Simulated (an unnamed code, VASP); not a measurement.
One calculation of Te2Mo, two programs

File INCAR:

```
SYSTEM = Te2Mo
ALGO = Normal
EDIFF = 1E-6
ENCUT = 500
GGA = PE
GGA_COMPAT = .FALSE.
ISIF = 2
ISMEAR = 0
ISPIN = 2
LASPH = .TRUE.
LCHARG = .FALSE.
LDAU = .TRUE.
LDAUJ = 0 0
LDAUL = -1 2
LDAUPRINT = 1
LDAUTYPE = 2
LDAUU = 0 3
LMAXMIX = 4
LORBIT = 11
LREAL = .FALSE.
LWAVE = .FALSE.
MAGMOM = 0 0 0 0 2 -2
NBANDS = 39
NELM = 200
PREC = Accurate
SIGMA = 0.05
```

KPOINTS

```
k-points
0
G
  6 6 2
  0 0 0
```

POSCAR

```
Te2Mo
1.0
    3.5181997400      0.0000000000      0.0000000000
   -1.7590998700      3.0468503500      0.0000000000
    0.0000000000      0.0000000000     13.9735999500
Te Mo
4 2
Direct
    0.3333333333      0.6666666667      0.6210000000
    0.6666666667      0.3333333333      0.1210000000
    0.3333333333      0.6666666667      0.8790000000
    0.6666666667      0.3333333333      0.3790000000
    0.3333333333      0.6666666667      0.2500000000
    0.6666666667      0.3333333333      0.7500000000
```

Input for the unnamed code:

```yaml
crystal:
  lattice:
    - [3.51819974, 0.0, 0.0]
    - [-1.75909987, 3.04685035, 0.0]
    - [0.0, 0.0, 13.97359995]
  atoms:
    - { symbol: Te, position: [0.3333333333, 0.6666666667, 0.621] }
    - { symbol: Te, position: [0.6666666667, 0.3333333333, 0.121] }
    - { symbol: Te, position: [0.3333333333, 0.6666666667, 0.879] }
    - { symbol: Te, position: [0.6666666667, 0.3333333333, 0.379] }
    - { symbol: Mo, position: [0.3333333333, 0.6666666667, 0.25], spin: 2.0 }
    - { symbol: Mo, position: [0.6666666667, 0.3333333333, 0.75], spin: -2.0 }
basis:
  ecutwfc: 420
  ecutrho_ratio: 4
kpoints:
  mp_grid: { grid: [6, 6, 2] }
hamiltonian:
  xc: pbe
  hubbard:
    sites: [{ site: 4, l: d, u_eff: 3.0 }, { site: 5, l: d, u_eff: 3.0 }]
scf:
  occupations: { method: gaussian, width: 0.05 }
  lower_state_search: "off"
  max_iter: 150
output:
  forces: true
  stress: true
  eigenvalues: true
  populations: true
  hubbard: { sites: [{ site: 4, l: d }, { site: 5, l: d }] }
magnetization:
  spin_polarized: true
```

Alike in both runs: task single point; functional PBE; k mesh 6 × 6 × 2; occupations gaussian, width 0.05 eV; collinear spin; Hubbard terms Mo d U = 3.0 eV.

|  | VASP | unnamed code |
| --- | --- | --- |
| version | VASP 6.6.1 | unnamed code |
| potentials or method | VASP PAW PBE potentials, release 64 (Te, Mo_sv) | scalar-relativistic, plane waves, PAW |
| plane-wave cutoff (eV) | 500 | 420 |
| valence electrons in the cell | 52 | 92 |

VASP gave:

- gap on the k mesh at the Fermi level (eV): 0.81
- least direct gap on the mesh (eV): 1.04
- pressure (GPa): 3.9
- traceless stress, the component that is largest in VASP (GPa): 0.72
- rms of the force components (eV/Å): 0.163
- net moment per atom (μB): 0.00

**Question.** What did the unnamed code give for the same quantities?

**Answer.** gap on the k mesh at the Fermi level (eV): 0.87; least direct gap on the mesh (eV): 1.00; pressure (GPa): 2.6; traceless stress, the component that is largest in VASP (GPa): 0.35; rms of the force components (eV/Å): 0.060; net moment per atom (μB): 0.00.

The programs project onto different local orbitals, so the same U acts differently, and such runs can settle in different states. Atom by atom the forces differ by 0.104 eV/Å (rms over components). VASP's potentials hold 52 valence electrons a cell and the unnamed code's 92, so a difference there can come from the potentials and not from the codes. The unnamed code's warnings: seeded moment not kept.

Neither program's run includes spin-orbit coupling.

Run times:

|  | unnamed code | VASP |
| --- | --- | --- |
| wall time | 22 s | not given |
| run on | 4 threads | 1 core |
| processor | Intel Xeon Platinum 8488C (Sapphire Rapids) | virtual AMD Turin |
| launch command | `dft run input.yaml --threads 4 --pin off --max-ram 6144MiB --backend cpu --events-out ev --progress --plain --runs-dir out` | `mpirun -np 1 vasp_std > vasp.out` |

Each time is that of a single run on a shared host, so it is rough. A run may also have computed things that aren't shown. The unnamed code was a development build. These times show the scale of the cost.
